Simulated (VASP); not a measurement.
# C (Fmmm) in VASP: notebook

Runs on C. Level: PBE+D3(BJ). Tasks: single point.

All numbers are computed with VASP 6.6.1; they aren't measurements. Logs are shortened: lines on timing, memory, paths and dates and some standing lists are left out, and cuts for length are marked.

### Step 1. The cell of the first run

It takes space group Fmmm (No. 69, orthorhombic). Conventional cell: a = 2.498 Å, b = 4.324 Å, c = 6.885 Å, α = 90.00°, β = 90.00°, γ = 90.00°. Within 1.9 Å of C (site symmetry m2m) lie 3 C at 1.41 to 1.52 Å.

### Step 2. Single point, PBE+D3(BJ) (atoms shifted along a free coordinate)

Input file INCAR:

```
PREC = Accurate
ENCUT = 520
EDIFF = 1E-6
ISMEAR = 0
SIGMA = 0.03
LREAL = F
LASPH = T
NELM = 100
ALGO = Normal
ISIF = 2
LWAVE = F
LCHARG = F
GGA = PE
IVDW = 12
NBANDS = 11
```

Input file KPOINTS:

```
Automatic mesh
0
Gamma
  16 16 16
```

Input file POSCAR:

```
C
1.0
    0.0000000000      2.1621849493      3.4425960629
    1.2490042705      0.0000000000      3.4425960629
    1.2490042705      2.1621849493      0.0000000000
C
2
Direct
    0.1754825005      0.8245174995      0.1754825005
    0.8245174995      0.1754825005      0.8245174995
```

Potentials or basis: VASP PAW PBE potentials, release 64 (C).

Run with:

```console
$ cat potpaw_PBE.64/C/POTCAR > POTCAR
$ mpirun -np 1 vasp_std > vasp.out
```

OUTCAR:

```text
PREC = Accurate
   ENCUT = 520
   EDIFF = 1E-6
   ISMEAR = 0
   LREAL = F
   LASPH = T
   NELM = 100
   ISIF = 2
   GGA = PE
   IVDW = 12
 IVDW          = 12

 ion  position               nearest neighbor table
   1  0.175  0.825  0.175-   2 1.41   2 1.41   2 1.52
   2  0.825  0.175  0.825-   1 1.41   1 1.41   1 1.52

  LATTYP: Found a face centered orthorhombic cell.
 ALAT       =     2.4980085410
 B/A-ratio  =     1.7311269468
 C/A-ratio  =     2.7562724518

  Lattice vectors:

 A1 = (   0.0000000000,   2.1621849493,   3.4425960629)
 A2 = (   1.2490042705,   0.0000000000,   3.4425960629)
 A3 = (   1.2490042705,   2.1621849493,   0.0000000000)

Analysis of symmetry for initial positions (statically):
=====================================================================
 Subroutine PRICEL returns:
 Original cell was already a primitive cell.

 Routine SETGRP: Setting up the symmetry group for a
 face centered orthorhombic supercell.

 Subroutine GETGRP returns: Found  8 space group operations
 (whereof  8 operations were pure point group operations)
 out of a pool of  8 trial point group operations.

The static configuration has the point symmetry D_2h.

Analysis of symmetry for dynamics (positions and initial velocities):
=====================================================================
 Subroutine PRICEL returns:
 Original cell was already a primitive cell.

 Routine SETGRP: Setting up the symmetry group for a
 face centered orthorhombic supercell.

 Subroutine GETGRP returns: Found  8 space group operations
 (whereof  8 operations were pure point group operations)
 out of a pool of  8 trial point group operations.

The dynamic configuration has the point symmetry D_2h.

 Subroutine INISYM returns: Found  8 space group operations
 (whereof  8 operations are pure point group operations),
 and found     1 'primitive' translations

----------------------------------------------------------------------------------------

                                     Primitive cell

  volume of cell :      18.5940

  direct lattice vectors                    reciprocal lattice vectors
     0.000000000  2.162184949  3.442596063    -0.400318887  0.231247563  0.145239230
     1.249004270  0.000000000  3.442596063     0.400318887 -0.231247563  0.145239230
     1.249004270  2.162184949  0.000000000     0.400318887  0.231247563 -0.145239230

  length of vectors
     4.065281221  3.662168664  2.497009296     0.484587537  0.484587537  0.484587537

  position of ions in fractional coordinates (direct lattice)
     0.175482501  0.824517499  0.175482501
     0.824517499  0.175482501  0.824517499

  ion indices of the primitive-cell ions
   primitive index   ion index
                 1           1
                 2           2

----------------------------------------------------------------------------------------

 KPOINTS: Automatic mesh

Automatic generation of k-mesh.
 Grid dimensions read from file:
 generate k-points for:   16   16   16

 Generating k-lattice:

  Cartesian coordinates                     Fractional coordinates (reciprocal lattice)
    -0.025019930  0.014452973  0.009077452     0.062500000 -0.000000000  0.000000000
     0.025019930 -0.014452973  0.009077452    -0.000000000  0.062500000  0.000000000
     0.025019930  0.014452973 -0.009077452     0.000000000  0.000000000  0.062500000

  Length of vectors
     0.030286721  0.030286721  0.030286721

  Shift w.r.t. Gamma in fractional coordinates (k-lattice)
     0.000000000  0.000000000  0.000000000

 Subroutine IBZKPT returns following result:
 ===========================================

 Found    621 irreducible k-points:

 Following reciprocal coordinates:
            Coordinates               Weight
  0.000000  0.000000  0.000000      1.000000
  0.062500 -0.000000 -0.000000      8.000000
  0.125000 -0.000000 -0.000000      8.000000
  0.187500 -0.000000 -0.000000      8.000000
  0.250000 -0.000000 -0.000000      8.000000
  0.312500 -0.000000 -0.000000      8.000000
[... 16 lines left out ...]
 -0.125000  0.062500  0.000000      8.000000
 -0.062500  0.062500  0.000000      4.000000
 [... further k-points ...]
   k-points           NKPTS =    621   k-points in BZ     NKDIM =    621   number of bands    NBANDS=     11
   number of dos      NEDOS =    301   number of ions     NIONS =      2
   total plane-waves  NPLWV =  16800
   dimension x,y,z NGX =    30 NGY =   28 NGZ =   20
   dimension x,y,z NGXF=    60 NGYF=   56 NGZF=   40
   ions per type =               2
   NGX,Y,Z   is equivalent  to a cutoff of  12.27, 12.71, 13.32 a.u.
   NGXF,Y,Z  is equivalent  to a cutoff of  24.54, 25.42, 26.63 a.u.
 SYSTEM =  unknown system
   PREC   = accura    normal or accurate (medium, high low for compatibility)
   ISTART =      0    job   : 0-new  1-cont  2-samecut
   ICHARG =      2    charge: 1-file 2-atom 10-const
   ISPIN  =      1    spin polarized calculation?
   LNONCOLLINEAR =      F non collinear calculations
   LSORBIT =      F    spin-orbit coupling
   LASPH  =      T    aspherical Exc in radial PAW
   ENCUT  =  520.0 eV  38.22 Ry    6.18 a.u.   7.56  6.81  4.64*2*pi/ulx,y,z
   NELM   =    100;   NELMIN=  2; NELMDL= -5     # of ELM steps
   EDIFF  = 0.1E-05   stopping-criterion for ELM
   LREAL  =      F    real-space projection
   EDIFFG = 0.1E-04   stopping-criterion for IOM
   NSW    =      0    number of steps for IOM
   IBRION =     -1    ionic relax: 0-MD 1-quasi-New 2-CG
   NFREE  =      0    steps in history (QN), initial steepest desc. (CG)
   ISIF   =      2    stress and relaxation
   ISYM   =      2    0-nonsym 1-usesym 2-fastsym
   POTIM  = 0.5000    time-step for ionic-motion
   TEBEG  =    0.0;   TEEND  =   0.0 temperature during run
   PSTRESS=    0.0 pullay stress
   NELECT =       8.0000    total number of electrons
   NUPDOWN=      -1.0000    fix difference up-down
   EMIN   =  10.00;   EMAX   =-10.00  energy-range for DOS
   EFERMI =   0.00;   METHOD = LEGACY
   ISMEAR =     0;   SIGMA  =   0.03  broadening in eV -4-tet -1-fermi 0-gaus
   EFERMI_NEDOS =   21; number of points for ismear=-14 and -15
   IALGO  =     38    algorithm
   IMIX   =      4    mixing-type and parameters
     AMIX     =   0.40;   BMIX     =  1.00
     AMIX_MAG =   1.60;   BMIX_MAG =  1.00
  volume/ion in A,a.u.               =       9.30        62.74
  Fermi-wavevector in a.u.,A,eV,Ry     =   1.235892  2.335497 20.781937  1.527429
  Thomas-Fermi vector in A             =   2.370523
   LORBIT       =      0    0 simple, 1 ext, 2 COOP (PROOUT), +10 PAW based schemes
   GGA     = PE    functional components
   LHFCALC =     F    Hartree Fock is set to
   AEXX    =    0.0000 exact exchange contribution
   IVDW    =    12    specifies the selected vdW correction
   LEPSILON=     F    determine dielectric tensor
   LRPA    =     F    only Hartree local field effects (RPA)
 non-spin polarized calculation
 Gauss-broadening in eV      SIGMA  =   0.03
  energy-cutoff  :      520.00
  volume of cell :       18.59
 maximum number of plane-waves:       516
   NGX = 15   NGY = 13   NGZ =  9

 number of electron       8.0000000 magnetization

 Free energy of the ion-electron system (eV)
  ---------------------------------------------------
  ext. energy  EPLUGINS =         0.00000000
  ---------------------------------------------------
  free energy    TOTEN  =       -18.27670166 eV

  energy without entropy =      -18.27666878  energy(sigma->0) =      -18.27668522

 E-fermi :   4.1526     XC(G=0): -10.0624

 val. band max:        4.1504476580   @ k =  -0.1875   0.1250   0.3125
 cond. band min:       4.1547654054   @ k =  -0.1875   0.1250   0.3125
 fundamental gap:      0.0043177473
 Fermi energy:         4.1526065316

 k-point     1 :       0.0000    0.0000    0.0000
  band No.  band energies     occupation
      1     -15.1041      2.00000
      2      -2.2051      2.00000
      3       0.1236      2.00000
      4       2.3496      2.00000
      5       8.4637      0.00000
      6      10.8322      0.00000
      7      13.8325      0.00000
      8      15.1813      0.00000
      9      16.0250      0.00000
     10      26.2581      0.00000
     11      28.9059      0.00000

 k-point     2 :       0.0625   -0.0000   -0.0000
  band No.  band energies     occupation
      1     -15.0116      2.00000
      2      -2.1214      2.00000
      3      -0.1564      2.00000
      4       2.0729      2.00000
      5       8.6180      0.00000
      6      11.0934      0.00000
      7      13.9724      0.00000
      8      14.8394      0.00000
      9      16.2256      0.00000
     10      26.5614      0.00000
     11      28.3096      0.00000

 k-point     3 :       0.1250   -0.0000   -0.0000
  band No.  band energies     occupation
      1     -14.7347      2.00000
      2      -1.8694      2.00000
      3      -0.9398      2.00000
      4       1.3849      2.00000
      5       9.0783      0.00000
      6      11.6095      0.00000
      7      13.8901      0.00000
      8      14.4625      0.00000
      9      16.8654      0.00000
     10      26.5390      0.00000
     11      27.3954      0.00000
[... 267 lines left out ...]
 k-point    23 :      -0.1250    0.0625    0.0000
  band No.  band energies     occupation
      1     -14.2929      2.00000
      2      -2.0980      2.00000
      3      -1.2969      2.00000
      4       0.5543      2.00000
      5       9.4982      0.00000
      6      11.8609      0.00000
      7      12.4738      0.00000
      8      15.5643      0.00000
      9      17.9210      0.00000
     10      24.6341      0.00000
     11      28.3829      0.00000

 k-point    24 :      -0.0625    0.0625    0.0000
  band No.  band energies     occupation
      1     -14.7435      2.00000
      2      -1.7897      2.00000
      3      -0.9381      2.00000
      4       1.3846      2.00000
      5       8.9046      0.00000
      6      11.6073      0.00000
      7      13.8791      0.00000
      8      14.4667      0.00000
      9      16.8746      0.00000
     10      26.5601      0.00000
     11      27.3880      0.00000

 [... further k-points ...]

------------------------ aborting loop because EDIFF is reached ----------------------------------------

 Edisp (eV)   -0.30095

 E8    (eV) :    -0.0850

  FORCE on cell =-STRESS in cart. coord.  units (eV):
  Direction    XX          YY          ZZ          XY          YZ          ZX
  --------------------------------------------------------------------------------------
  -------------------------------------------------------------------------------------
  Total      -0.80252    -1.94534    -0.04919     0.00000     0.00000     0.00000
  in kB     -69.15055  -167.62249    -4.23835     0.00000     0.00000     0.00000
  external pressure =      -80.34 kB  Pullay stress =        0.00 kB

 VOLUME and BASIS-vectors are now :
 -----------------------------------------------------------------------------
  energy-cutoff  :      520.00
  volume of cell :       18.59
      direct lattice vectors                 reciprocal lattice vectors
     0.000000000  2.162184949  3.442596063    -0.400318887  0.231247563  0.145239230
     1.249004270  0.000000000  3.442596063     0.400318887 -0.231247563  0.145239230
     1.249004270  2.162184949  0.000000000     0.400318887  0.231247563 -0.145239230

 POSITION                                       TOTAL-FORCE (eV/Angst)
 -----------------------------------------------------------------------------------
      1.24900      0.75885      3.44260         0.000000     -3.372973      0.000000
      1.24900      3.56552      3.44260         0.000000      3.372973      0.000000
 -----------------------------------------------------------------------------------
    total drift:                                0.000000      0.000000     -0.000000

  FREE ENERGIE OF THE ION-ELECTRON SYSTEM (eV)
  ---------------------------------------------------
  free  energy   TOTEN  =       -18.5776509930 eV

  energy  without entropy=      -18.5776181057  energy(sigma->0) =      -18.57763455
```

It took 71 s on 1 thread of Intel Xeon 6975P-C (Granite Rapids), shared host; peak memory 0.23 GiB.

What came out:

```yaml
Free_energy: -18.5777 eV
Pressure: -8.0 GPa
Largest_force: 3.373 eV/Å
Band_gap_on_the_k_mesh: zero (filled and empty bands touch)
Dispersion_energy_per_atom: -0.150 eV
```

Forces on the atoms (eV/Å):
```
C    0.000 -3.373  0.000
C    0.000  3.373  0.000
```

Stress tensor (GPa, compression positive):
```
 -6.92   0.00   0.00
  0.00 -16.76   0.00
  0.00   0.00  -0.42
```

Levels at points of the mesh, in eV from the Fermi level:
| k point | band 1 | band 2 | band 3 | band 4 | band 5 | band 6 | band 7 | band 8 |
| --- | --- | --- | --- | --- | --- | --- | --- | --- |
| (0.00, 0.00, 0.00) | -19.26 | -6.36 | -4.03 | -1.80 | 4.31 | 6.68 | 9.68 | 11.03 |
| (0.50, 0.00, 0.00) | -13.96 | -13.22 | -5.89 | -1.98 | 1.30 | 6.99 | 12.41 | 13.32 |
| (0.50, 0.50, 0.00) | -19.01 | -8.10 | -4.06 | -1.79 | 6.73 | 9.58 | 10.14 | 11.18 |
| (0.50, 0.00, 0.50) | -14.42 | -12.36 | -6.74 | -2.07 | 3.37 | 7.03 | 10.99 | 11.63 |
| (0.00, 0.50, 0.50) | -14.24 | -12.20 | -6.78 | -3.28 | 1.89 | 6.70 | 13.29 | 16.76 |

Caveat: the cell differs from its parent crystal (atoms shifted along a free coordinate); the stress differs along the axes, from -17 to -0 GPa; forces of over 1 eV/Å act on the atoms, so gaps and moduli don't describe the material at rest.

[end of part 1 of 2]

The gap in the log of VASP goes by the Fermi energy; the results here count the filled bands.